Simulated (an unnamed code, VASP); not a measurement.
# Two plane-wave programs on ScAlN2

Contents of INCAR:

```
PREC = Accurate
ENCUT = 1330
EDIFF = 1E-6
ISMEAR = 0
SIGMA = 0.01
LREAL = F
LASPH = T
NELM = 120
ALGO = Normal
ISIF = 2
LWAVE = F
LCHARG = F
GGA = PE
NBANDS = 20
GGA_COMPAT = F
```

Contents of KPOINTS:

```
regular mesh
0
Gamma
  8 8 8
```

File POSCAR:

```
ScAlN2
1.0
    1.5276922857      0.8820135524      4.9358422706
   -1.5276922857      0.8820135524      4.9358422706
    0.0000000000     -1.7640271048      4.9358422706
Sc Al N
1 1 2
Direct
    1.0000000000      0.0000000000      0.0000000000
    0.5000000000      0.5000000000      0.5000000000
    0.2435541991      0.2435541991      0.2435541991
    0.7564458009      0.7564458009      0.7564458009
```

Input for the unnamed code:

```yaml
crystal:
  lattice:
    - [1.5276922857, 0.8820135524, 4.9358422706]
    - [-1.5276922857, 0.8820135524, 4.9358422706]
    - [0.0, -1.7640271048, 4.9358422706]
  atoms:
    - { symbol: Sc, position: [1.0, 0.0, 0.0] }
    - { symbol: Al, position: [0.5, 0.5, 0.5] }
    - { symbol: "N", position: [0.2435541991, 0.2435541991, 0.2435541991] }
    - { symbol: "N", position: [0.7564458009, 0.7564458009, 0.7564458009] }
kpoints:
  mp_grid: { grid: [8, 8, 8] }
hamiltonian:
  xc: pbe
scf:
  occupations: { method: fixed }
  n_extra_bands: 5
output:
  forces: true
  stress: true
  eigenvalues: true
```

Alike in both runs: task single point; functional PBE; k mesh 8 × 8 × 8; no spin polarisation.

|  | VASP | unnamed code |
| --- | --- | --- |
| version | VASP 6.6.1 | unnamed code |
| potentials or method | VASP PAW PBE potentials, release 64 (Sc_sv, Al, N_h) | plane waves, PAW |
| plane-wave cutoff (eV) | 1330 | 420 |
| occupations | gaussian, width 0.01 eV | fixed |
| valence electrons in the cell | 24 | 24 |

```tsv
	VASP	unnamed code	unnamed code less VASP
gap on the k mesh at the Fermi level (eV)	0.78	0.80	+0.020
pressure (GPa)	0.6	0.0	-0.57
rms of the force components (eV/Å)	0.029	0.000	-0.0285
```

Atom by atom the forces differ by 0.029 eV/Å (rms over components).

How long it took:

- unnamed code: 1.5 s of wall time on 2 threads of an Arm Neoverse V1, started by `dft run input.yaml --threads 2 --pin off --max-ram 2764MiB --backend cpu --events-out ev --progress --plain --runs-dir out`.

Each run was timed once on a shared host, so it is rough. A time includes anything else that the run computed. The unnamed code was a development build. These times show the scale of the cost.
